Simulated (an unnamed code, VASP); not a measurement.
**One calculation of ZnSnP2, two programs**

The input INCAR:

```
ALGO = Normal
EDIFF = 1E-6
ENCUT = 500
GGA = PS
GGA_COMPAT = False
ISIF = 2
ISMEAR = 0
LASPH = True
LCHARG = False
LREAL = False
LWAVE = False
NBANDS = 46
NELM = 120
PREC = Accurate
SIGMA = 0.05
```

File KPOINTS:

```
k-points
0
Gamma
  8 8 8
```

POSCAR

```
ZnSnP2
1.0
   -2.7403000000      2.7403000000      5.3587000000
    2.7403000000     -2.7403000000      5.3587000000
    2.7403000000      2.7403000000     -5.3587000000
Zn Sn P
2 2 4
Direct
    0.7500000000      0.2500000000      0.5000000000
    0.0000000000      0.0000000000      0.0000000000
    0.2500000000      0.7500000000      0.5000000000
    0.5000000000      0.5000000000      0.0000000000
    0.3750000000      0.3504879709      0.4754879709
    0.6495120291      0.1250000000      0.0245120291
    0.1004879709      0.6250000000      0.9754879709
    0.8750000000      0.8995120291      0.5245120291
```

Input for the unnamed code:

```yaml
crystal:
  lattice:
    - [-2.7403, 2.7403, 5.3587]
    - [2.7403, -2.7403, 5.3587]
    - [2.7403, 2.7403, -5.3587]
  atoms:
    - { symbol: Zn, position: [0.75, 0.25, 0.5] }
    - { symbol: Zn, position: [0.0, 0.0, 0.0] }
    - { symbol: Sn, position: [0.25, 0.75, 0.5] }
    - { symbol: Sn, position: [0.5, 0.5, 0.0] }
    - { symbol: P, position: [0.375, 0.3504879709, 0.4754879709] }
    - { symbol: P, position: [0.6495120291, 0.125, 0.0245120291] }
    - { symbol: P, position: [0.1004879709, 0.625, 0.9754879709] }
    - { symbol: P, position: [0.875, 0.8995120291, 0.5245120291] }
basis:
  ecutwfc: 520.0
kpoints:
  mp_grid: { grid: [8, 8, 8] }
hamiltonian:
  xc: pbesol
scf:
  occupations: { method: gaussian, width: 0.05 }
output:
  forces: true
  stress: true
  eigenvalues: true
```

Alike in both runs: task single point; functional PBEsol; k mesh 8 × 8 × 8; occupations gaussian, width 0.05 eV; no spin polarisation.

```csv
,VASP,unnamed code
version,VASP 6.6.1,unnamed code
potentials or method,"VASP PAW PBE potentials, release 64 (Zn, Sn_d, P)","scalar-relativistic, plane waves, PAW"
plane-wave cutoff (eV),500,520
valence electrons in the cell,72,72
```

```csv
,VASP,unnamed code,unnamed code less VASP
gap on the k mesh at the Fermi level (eV),0.82,0.82,-0.002
least direct gap on the mesh (eV),0.83,0.83,-0.002
pressure (GPa),9.7,9.6,-0.11
"traceless stress, the component that is largest in VASP (GPa)",0.82,0.81,-0.011
rms of the force components (eV/Å),0.077,0.090,+0.0133
```

VASP's potentials were made for PBE, not for PBEsol. Atom by atom the forces differ by 0.013 eV/Å (rms over components).

Cost of the runs:

|  | unnamed code | VASP |
| --- | --- | --- |
| wall time | 18 s | not given |
| run on | 2 threads | 1 core |
| processor | Intel Xeon 6975P-C (Granite Rapids) | Intel Xeon Platinum 8559C (Emerald Rapids) |
| launch command | `dft run input.yaml --threads 2 --pin off --max-ram 4096MiB --backend cpu --events-out ev --progress --plain --runs-dir out` | `mpirun -np 1 vasp_std > vasp.out` |

Each time is that of a single run on a host shared with other jobs, which can slow it. A run may also have computed things that aren't shown. The unnamed code was a development build.
